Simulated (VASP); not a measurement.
# Fe (Im-3m) in VASP: a series of runs

Runs on Fe. Level: PBE. Tasks: single point.

Everything below comes from runs of VASP 6.6.1. Logs are shortened: lines on timing, memory, paths and dates and some standing lists are left out, and cuts for length are marked.

## 1. The cell of the first run

It takes space group Im-3m (No. 229, cubic). The conventional cell has a = 2.759 Å, b = 2.759 Å, c = 2.759 Å, α = 90.00°, β = 90.00°, γ = 90.00°. Fe (site symmetry m-3m) has 14 Fe at 2.39 to 2.76 Å within 3.2 Å.

## 2. Single point, PBE

File INCAR:

```
  ALGO = Normal
  EDIFF = 1E-6
  ENCUT = 600
  GGA = PE
  GGA_COMPAT = F
  ISIF = 2
  ISMEAR = 0
  LASPH = T
  LCHARG = F
  LREAL = F
  LWAVE = F
  NBANDS = 10
  NELM = 120
  PREC = Accurate
  SIGMA = 0.1
```

File KPOINTS:

```
k-points
0
Gamma
  10 10 10
```

File POSCAR:

```
Fe
1.0
   -1.3795656570      1.3795656570      1.3795656570
    1.3795656570     -1.3795656570      1.3795656570
    1.3795656570      1.3795656570     -1.3795656570
Fe
1
Direct
    0.0000000000      0.0000000000      0.0000000000
```

Potentials or basis: VASP PAW PBE potentials, release 64 (Fe).

On the command line:

```console
$ cat potpaw_PBE.64/Fe/POTCAR > POTCAR
$ mpirun -np 1 vasp_std > vasp.out
```

OUTCAR:

```text
EDIFF = 1E-6
   ENCUT = 600
   GGA = PE
   ISIF = 2
   ISMEAR = 0
   LASPH = T
   LREAL = F
   NELM = 120
   PREC = Accurate

 ion  position               nearest neighbor table
   1  0.000  0.000  0.000-

  LATTYP: Found a body centered cubic cell.
 ALAT       =     2.7591313140

  Lattice vectors:

 A1 = (  -1.3795656570,   1.3795656570,   1.3795656570)
 A2 = (   1.3795656570,  -1.3795656570,   1.3795656570)
 A3 = (   1.3795656570,   1.3795656570,  -1.3795656570)

Analysis of symmetry for initial positions (statically):
=====================================================================
 Subroutine PRICEL returns:
 Original cell was already a primitive cell.

 Routine SETGRP: Setting up the symmetry group for a
 body centered cubic supercell.

 Subroutine GETGRP returns: Found 48 space group operations
 (whereof 48 operations were pure point group operations)
 out of a pool of 48 trial point group operations.

The static configuration has the point symmetry O_h .

Analysis of symmetry for dynamics (positions and initial velocities):
=====================================================================
 Subroutine PRICEL returns:
 Original cell was already a primitive cell.

 Routine SETGRP: Setting up the symmetry group for a
 body centered cubic supercell.

 Subroutine GETGRP returns: Found 48 space group operations
 (whereof 48 operations were pure point group operations)
 out of a pool of 48 trial point group operations.

The dynamic configuration has the point symmetry O_h .

 Subroutine INISYM returns: Found 48 space group operations
 (whereof 48 operations are pure point group operations),
 and found     1 'primitive' translations

----------------------------------------------------------------------------------------

                                     Primitive cell

  volume of cell :      10.5024

  direct lattice vectors                    reciprocal lattice vectors
    -1.379565657  1.379565657  1.379565657     0.000000000  0.362432913  0.362432913
     1.379565657 -1.379565657  1.379565657     0.362432913  0.000000000  0.362432913
     1.379565657  1.379565657 -1.379565657     0.362432913  0.362432913  0.000000000

  length of vectors
     2.389477810  2.389477810  2.389477810     0.512557541  0.512557541  0.512557541

  position of ions in fractional coordinates (direct lattice)
     0.000000000  0.000000000  0.000000000

  ion indices of the primitive-cell ions
   primitive index   ion index
                 1           1

----------------------------------------------------------------------------------------

 KPOINTS: k-points

Automatic generation of k-mesh.
 Grid dimensions read from file:
 generate k-points for:   10   10   10

 Generating k-lattice:

  Cartesian coordinates                     Fractional coordinates (reciprocal lattice)
     0.000000000  0.036243291  0.036243291     0.100000000  0.000000000  0.000000000
     0.036243291  0.000000000  0.036243291     0.000000000  0.100000000  0.000000000
     0.036243291  0.036243291  0.000000000     0.000000000  0.000000000  0.100000000

  Length of vectors
     0.051255754  0.051255754  0.051255754

  Shift w.r.t. Gamma in fractional coordinates (k-lattice)
     0.000000000  0.000000000  0.000000000

 Subroutine IBZKPT returns following result:
 ===========================================

 Found     47 irreducible k-points:

 Following reciprocal coordinates:
            Coordinates               Weight
  0.000000  0.000000  0.000000      1.000000
  0.100000  0.000000  0.000000     12.000000
  0.200000  0.000000  0.000000     12.000000
  0.300000  0.000000  0.000000     12.000000
  0.400000  0.000000  0.000000     12.000000
  0.500000  0.000000  0.000000      6.000000
[... 16 lines left out ...]
  0.300000  0.300000  0.100000      8.000000
 -0.300000  0.300000  0.100000     24.000000
 [... further k-points ...]
   k-points           NKPTS =     47   k-points in BZ     NKDIM =     47   number of bands    NBANDS=     10
   number of dos      NEDOS =    301   number of ions     NIONS =      1
   total plane-waves  NPLWV =   8000
   dimension x,y,z NGX =    20 NGY =   20 NGZ =   20
   dimension x,y,z NGXF=    40 NGYF=   40 NGZF=   40
   ions per type =               1
   NGX,Y,Z   is equivalent  to a cutoff of  13.91, 13.91, 13.91 a.u.
   NGXF,Y,Z  is equivalent  to a cutoff of  27.83, 27.83, 27.83 a.u.
 SYSTEM =  unknown system
   PREC   = accura    normal or accurate (medium, high low for compatibility)
   ISTART =      0    job   : 0-new  1-cont  2-samecut
   ICHARG =      2    charge: 1-file 2-atom 10-const
   ISPIN  =      1    spin polarized calculation?
   LNONCOLLINEAR =      F non collinear calculations
   LSORBIT =      F    spin-orbit coupling
   LASPH  =      T    aspherical Exc in radial PAW
   ENCUT  =  600.0 eV  44.10 Ry    6.64 a.u.   4.77  4.77  4.77*2*pi/ulx,y,z
   NELM   =    120;   NELMIN=  2; NELMDL= -5     # of ELM steps
   EDIFF  = 0.1E-05   stopping-criterion for ELM
   LREAL  =      F    real-space projection
   EDIFFG = 0.1E-04   stopping-criterion for IOM
   NSW    =      0    number of steps for IOM
   IBRION =     -1    ionic relax: 0-MD 1-quasi-New 2-CG
   NFREE  =      0    steps in history (QN), initial steepest desc. (CG)
   ISIF   =      2    stress and relaxation
   ISYM   =      2    0-nonsym 1-usesym 2-fastsym
   POTIM  = 0.5000    time-step for ionic-motion
   TEBEG  =    0.0;   TEEND  =   0.0 temperature during run
   PSTRESS=    0.0 pullay stress
   NELECT =       8.0000    total number of electrons
   NUPDOWN=      -1.0000    fix difference up-down
   EMIN   =  10.00;   EMAX   =-10.00  energy-range for DOS
   EFERMI =   0.00;   METHOD = LEGACY
   ISMEAR =     0;   SIGMA  =   0.10  broadening in eV -4-tet -1-fermi 0-gaus
   EFERMI_NEDOS =   21; number of points for ismear=-14 and -15
   IALGO  =     38    algorithm
   IMIX   =      4    mixing-type and parameters
     AMIX     =   0.40;   BMIX     =  1.00
     AMIX_MAG =   1.60;   BMIX_MAG =  1.00
  volume/ion in A,a.u.               =      10.50        70.87
  Fermi-wavevector in a.u.,A,eV,Ry     =   1.495119  2.825365 30.414206  2.235381
  Thomas-Fermi vector in A             =   2.607305
   LORBIT       =      0    0 simple, 1 ext, 2 COOP (PROOUT), +10 PAW based schemes
   GGA     = PE    functional components
   LHFCALC =     F    Hartree Fock is set to
   AEXX    =    0.0000 exact exchange contribution
   IVDW    =     0    specifies the selected vdW correction
   LEPSILON=     F    determine dielectric tensor
   LRPA    =     F    only Hartree local field effects (RPA)
 non-spin polarized calculation
 Gauss-broadening in eV      SIGMA  =   0.10
  energy-cutoff  :      600.00
  volume of cell :       10.50
 maximum number of plane-waves:       370
   NGX =  9   NGY =  9   NGZ =  9

 number of electron       7.9999995 magnetization

 Free energy of the ion-electron system (eV)
  ---------------------------------------------------
  ext. energy  EPLUGINS =         0.00000000
  ---------------------------------------------------
  free energy    TOTEN  =        -7.77025493 eV

  energy without entropy =       -7.75242718  energy(sigma->0) =       -7.76134105

 E-fermi :   6.7076     XC(G=0): -13.6108

 val. band max:        6.7013525807   @ k =   0.3000   0.1000   0.1000
 cond. band min:       6.7124167009   @ k =   0.2000   0.2000   0.1000
 fundamental gap:      0.0110641203
 Fermi energy:         6.7075697675

 k-point     1 :       0.0000    0.0000    0.0000
  band No.  band energies     occupation
      1      -2.1656      2.00000
      2       4.9329      2.00000
      3       4.9329      2.00000
      4       4.9329      2.00000
      5       6.6689      1.41543
      6       6.6689      1.41541
      7      32.3673      0.00000
      8      32.3673      0.00000
      9      32.3673      0.00000
     10      38.1374      0.00000

 k-point     2 :       0.1000    0.0000    0.0000
  band No.  band energies     occupation
      1      -1.7281      2.00000
      2       4.7991      2.00000
      3       4.9104      2.00000
      4       5.1869      2.00000
      5       6.5398      1.98235
      6       6.6805      1.29769
      7      30.1856      0.00000
      8      31.7862      0.00000
      9      32.2289      0.00000
     10      37.3248      0.00000

 k-point     3 :       0.2000    0.0000    0.0000
  band No.  band energies     occupation
      1      -0.5193      2.00000
      2       4.4596      2.00000
      3       4.7753      2.00000
      4       5.8877      2.00000
      5       6.3863      1.99999
      6       6.7224      0.83334
      7      25.9330      0.00000
      8      29.8780      0.00000
      9      31.9560      0.00000
     10      34.2980      0.00000

 k-point     4 :       0.3000    0.0000    0.0000
  band No.  band energies     occupation
      1       0.9857      2.00000
      2       4.0598      2.00000
      3       4.8188      2.00000
      4       6.4649      1.99940
      5       6.7986      0.19798
      6       6.8420      0.05729
      7      21.3170      0.00000
      8      27.7477      0.00000
      9      31.3030      0.00000
     10      31.7233      0.00000
[... 222 lines left out ...]
 k-point    22 :      -0.2000    0.2000    0.1000
  band No.  band energies     occupation
      1      -0.1357      2.00000
      2       4.6901      2.00000
      3       4.8388      2.00000
      4       5.8231      2.00000
      5       5.8937      2.00000
      6       6.9953      0.00005
      7      26.1297      0.00000
      8      29.1638      0.00000
      9      29.9397      0.00000
     10      33.6279      0.00000

 k-point    23 :       0.3000    0.3000    0.1000
  band No.  band energies     occupation
      1       3.2145      2.00000
      2       3.9430      2.00000
      3       3.9430      2.00000
      4       6.9146      0.00342
      5       6.9146      0.00342
      6      14.6836      0.00000
      7      14.6836      0.00000
      8      17.3733      0.00000
      9      22.7700      0.00000
     10      40.6371      0.00000

 k-point    24 :      -0.3000    0.3000    0.1000
  band No.  band energies     occupation
      1       1.3094      2.00000
      2       4.3244      2.00000
      3       4.6101      2.00000
      4       6.0983      2.00000
      5       6.7855      0.27026
      6       7.2200      0.00000
      7      21.6044      0.00000
      8      27.2466      0.00000
      9      28.1714      0.00000
     10      34.6446      0.00000

 [... further k-points ...]

------------------------ aborting loop because EDIFF is reached ----------------------------------------

  FORCE on cell =-STRESS in cart. coord.  units (eV):
  Direction    XX          YY          ZZ          XY          YZ          ZX
  --------------------------------------------------------------------------------------
  -------------------------------------------------------------------------------------
  Total       -0.0485153     -0.0485153     -0.0485153     -0.0000000     -0.0000000     -0.0000000
  in kB       -7.4012077     -7.4012077     -7.4012077     -0.0000000     -0.0000000     -0.0000000
  external PRESSURE =      -7.4012077 kB  Pullay stress =       0.0000000 kB

 VOLUME and BASIS-vectors are now :
 -----------------------------------------------------------------------------
  energy-cutoff  :      600.00
  volume of cell :       10.50
      direct lattice vectors                 reciprocal lattice vectors
    -1.379565657  1.379565657  1.379565657     0.000000000  0.362432913  0.362432913
     1.379565657 -1.379565657  1.379565657     0.362432913  0.000000000  0.362432913
     1.379565657  1.379565657 -1.379565657     0.362432913  0.362432913  0.000000000

 POSITION                                       TOTAL-FORCE (eV/Angst)
 -----------------------------------------------------------------------------------
      0.00000      0.00000      0.00000         0.000000      0.000000     -0.000000
 -----------------------------------------------------------------------------------
    total drift:                                0.000000     -0.000000      0.000000

  FREE ENERGIE OF THE ION-ELECTRON SYSTEM (eV)
  ---------------------------------------------------
  free  energy   TOTEN  =        -7.7702549261 eV

  energy  without entropy=       -7.7524271764  energy(sigma->0) =       -7.76134105
```

It took 8.3 s on 1 thread of Intel Xeon 8481C, shared host; peak memory 0.13 GiB.

What came out:

| Item | Value |
| --- | --- |
| Free energy | -7.7703 eV |
| Pressure | -0.7 GPa |
| Band gap on the k mesh | zero (bands 4 and 5 overlap by 1.88 eV) |

Levels at points of the mesh, in eV from the Fermi level:
| k point | band 1 | band 2 | band 3 | band 4 | band 5 | band 6 | band 7 | band 8 |
| --- | --- | --- | --- | --- | --- | --- | --- | --- |
| (0.00, 0.00, 0.00) | -8.87 | -1.77 | -1.77 | -1.77 | -0.04 | -0.04 | 25.66 | 25.66 |
| (0.50, 0.00, 0.00) | -4.88 | -3.07 | -0.06 | 0.21 | 0.51 | 1.36 | 8.57 | 19.01 |
| (0.50, 0.50, 0.50) | -4.64 | -4.64 | 1.04 | 1.04 | 1.04 | 10.59 | 10.59 | 10.59 |

Caveat: the run has no spin polarisation. Spin polarisation is off, so any magnetic state and its effect on volume and gap are missing.

## 3. Single point, PBE

File INCAR:

```
PREC = Accurate
ENCUT = 600
EDIFF = 1E-6
ISMEAR = 0
SIGMA = 0.1
LREAL = False
LASPH = True
NELM = 120
ALGO = Normal
ISIF = 2
LWAVE = False
LCHARG = False
GGA = PE
NBANDS = 10
GGA_COMPAT = False
```

File KPOINTS:

```
regular mesh
0
Gamma
  22 22 22
```

File POSCAR:

```
Fe
1.0
   -1.3791879452      1.3791879452      1.3791879452
    1.3791879452     -1.3791879452      1.3791879452
    1.3791879452      1.3791879452     -1.3791879452
Fe
1
Direct
    0.0000000000      0.0000000000      0.0000000000
```

Potentials or basis: VASP PAW PBE potentials, release 64 (Fe).

On the command line:

```console
$ cat potpaw_PBE.64/Fe/POTCAR > POTCAR
$ mpirun -np 1 vasp_std > vasp.out
```

OUTCAR:

```text
PREC = Accurate
   ENCUT = 600
   EDIFF = 1E-6
   ISMEAR = 0
   LREAL = False
   LASPH = True
   NELM = 120
   ISIF = 2
   GGA = PE

 ion  position               nearest neighbor table
   1  0.000  0.000  0.000-

  LATTYP: Found a body centered cubic cell.
 ALAT       =     2.7583758904

  Lattice vectors:

 A1 = (  -1.3791879452,   1.3791879452,   1.3791879452)
 A2 = (   1.3791879452,  -1.3791879452,   1.3791879452)
[... 490 lines left out ...]
      9      32.8321      0.00000
     10      33.3960      0.00000

 [... further k-points ...]

------------------------ aborting loop because EDIFF is reached ----------------------------------------

  FORCE on cell =-STRESS in cart. coord.  units (eV):
  Direction    XX          YY          ZZ          XY          YZ          ZX
  --------------------------------------------------------------------------------------
  -------------------------------------------------------------------------------------
  Total       -0.0421590     -0.0421590     -0.0421590      0.0000000      0.0000000      0.0000000
  in kB       -6.4368108     -6.4368108     -6.4368108      0.0000000      0.0000000      0.0000000
  external PRESSURE =      -6.4368108 kB  Pullay stress =       0.0000000 kB

 VOLUME and BASIS-vectors are now :
 -----------------------------------------------------------------------------
  energy-cutoff  :      600.00
  volume of cell :       10.49
      direct lattice vectors                 reciprocal lattice vectors
    -1.379187945  1.379187945  1.379187945     0.000000000  0.362532171  0.362532171
     1.379187945 -1.379187945  1.379187945     0.362532171  0.000000000  0.362532171
     1.379187945  1.379187945 -1.379187945     0.362532171  0.362532171  0.000000000

 POSITION                                       TOTAL-FORCE (eV/Angst)
 -----------------------------------------------------------------------------------
      0.00000      0.00000      0.00000        -0.000000     -0.000000      0.000000
 -----------------------------------------------------------------------------------
    total drift:                                0.000000     -0.000000      0.000000

  FREE ENERGIE OF THE ION-ELECTRON SYSTEM (eV)
  ---------------------------------------------------
  free  energy   TOTEN  =        -7.7719770214 eV

  energy  without entropy=       -7.7556615681  energy(sigma->0) =       -7.76381929
```

OSZICAR:

```text
N       E                     dE             d eps       ncg     rms          rms(c)
DAV:   1     0.191034154700E+02    0.19103E+02   -0.47856E+03  6814   0.119E+03
DAV:   2    -0.863229096495E+01   -0.27736E+02   -0.26476E+02  6650   0.142E+02
DAV:   3    -0.923058980291E+01   -0.59830E+00   -0.59328E+00  7294   0.258E+01
DAV:   4    -0.923299651832E+01   -0.24067E-02   -0.24063E-02  7076   0.152E+00
DAV:   5    -0.923301283899E+01   -0.16321E-04   -0.16321E-04  7126   0.120E-01    0.119E+01
DAV:   6    -0.788100899376E+01    0.13520E+01   -0.11475E+01  7100   0.534E+01    0.200E+00
DAV:   7    -0.779017960939E+01    0.90829E-01   -0.60591E-01  7218   0.118E+01    0.941E-01
DAV:   8    -0.777521927554E+01    0.14960E-01   -0.13439E-02  9804   0.115E+00    0.332E-01
DAV:   9    -0.777197815775E+01    0.32411E-02   -0.17982E-03  7838   0.336E-01    0.597E-02
DAV:  10    -0.777198351552E+01   -0.53578E-05   -0.61366E-06  7336   0.295E-02    0.242E-02
DAV:  11    -0.777197693156E+01    0.65840E-05   -0.30951E-07  3798   0.559E-03    0.133E-03
DAV:  12    -0.777197702144E+01   -0.89881E-07   -0.87845E-09  3416   0.127E-03
   1 F= -.77719770E+01 E0= -.77638193E+01  d E =-.163155E-01
```

stdout:

```text
POSCAR found type information on POSCAR Fe
 POSCAR found :  1 types and       1 ions
 scaLAPACK will be used
 LDA part: xc-table for (Slater+PW92), standard interpolation
 POSCAR, INCAR and KPOINTS ok, starting setup
 FFT: planning ... GRIDC
 FFT: planning ... GRID_SOFT
 FFT: planning ... GRID
 WAVECAR not read
 entering main loop
```

Wall time 28 s (1 thread of Intel Xeon 8481C, shared host); peak memory 0.16 GiB.

What came out:

- Free energy: -7.7720 eV
- Pressure: -0.6 GPa
- Band gap on the k mesh: zero (bands 4 and 5 overlap by 2.11 eV)

Caveat: the run has no spin polarisation. Spin polarisation is off, so any magnetic state and its effect on volume and gap are missing.
